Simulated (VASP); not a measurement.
A run of VASP 6.6.1:

Contents of INCAR:

```
PREC     = Accurate       # precision mode
ENCUT    = 500            # plane-wave cutoff, eV
EDIFF    = 1E-7           # SCF threshold, eV
ISMEAR   = -1             # smearing method
SIGMA    = 0.1            # smearing width, eV
LREAL    = False          # projectors in reciprocal space
LASPH    = True           # aspherical terms in the spheres
NELM     = 120            # most SCF steps
ALGO     = Normal         # electronic algorithm
ISIF     = 8              # what is computed and relaxed
LWAVE    = False          # write WAVECAR
LCHARG   = False          # write CHGCAR
GGA      = PE             # functional
IBRION   = 2              # ionic algorithm
NSW      = 80             # ionic steps
EDIFFG   = -0.03          # ionic threshold
GGA_COMPAT= False        
NELMIN   = 4
```

KPOINTS

```
regular mesh
0
Gamma
  18 18 18
```

POSCAR

```
Al
1.0
    0.0000000000      2.0248050000      2.0248050000
    2.0248050000      0.0000000000      2.0248050000
    2.0248050000      2.0248050000      0.0000000000
Al
1
Direct
    0.0000000000      0.0000000000      0.0000000000
```

Potentials or basis: VASP PAW PBE potentials, release 64 (Al).

Run with:

```sh
$ cat potpaw_PBE.64/Al/POTCAR > POTCAR
$ mpirun -np 1 vasp_std > vasp.out
```

Hardware: 1 thread of Intel Xeon 8259CL, with other jobs on the host.

**Question.** How long does it take, and how much memory?

**Answer.** Wall time 28 s on 1 thread of Intel Xeon 8259CL, on a shared host, peak memory 0.14 GiB. Counts: scf iterations 16, k points 195, ion steps 2.
